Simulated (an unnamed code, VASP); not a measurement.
# One calculation of MoS2, two programs

```
CELL_PARAMETERS angstrom
3.12233 0.00000 0.00000
-1.56116 2.70402 0.00000
0.00000 0.00000 12.08270
ATOMIC_POSITIONS crystal
Mo 0.66667 0.33333 0.25000
Mo 0.33333 0.66667 0.75000
S 0.66667 0.33333 0.62137
S 0.33333 0.66667 0.37863
S 0.66667 0.33333 0.87863
S 0.33333 0.66667 0.12137
```

Alike in both runs: functional LDA; k mesh 10 × 10 × 2; no spin polarisation.

The unnamed code relaxed the structure, and its values are those at the end. VASP's run is a single point on that final structure, the one shown.

|  | VASP | unnamed code |
| --- | --- | --- |
| version | VASP 6.6.1 | unnamed code |
| potentials or method | VASP PAW LDA potentials, release 64 (Mo_sv, S), cutoff 520 eV | plane-wave PAW DFT |
| occupations | gaussian, width 0.01 eV | fixed |
| valence electrons in the cell | 52 | 52 |

The unnamed code gave:

| Quantity | Value |
| --- | --- |
| pressure (GPa) | 0.0 |
| rms of the force components (eV/Å) | 0.000 |

Question: Which values does VASP return?

Answer: Pressure (GPa): 0.1; rms of the force components (eV/Å): 0.007.

LDA's correlation is that of Perdew and Zunger in VASP and of Perdew and Wang (1992) in the unnamed code.

How long it took:

- unnamed code: 13 s of wall time on 2 threads of an AMD EPYC 7R13 (Zen 3), started by `dft run input.yaml --threads 2 --pin off --max-ram 20725MiB --backend cpu --events-out ev --progress --plain --runs-dir out`.

Each time is that of a single run on a shared host, so it is rough. The unnamed code's time covers its whole relaxation, of 7 steps. The unnamed code was a development build. These times show the scale of the cost.
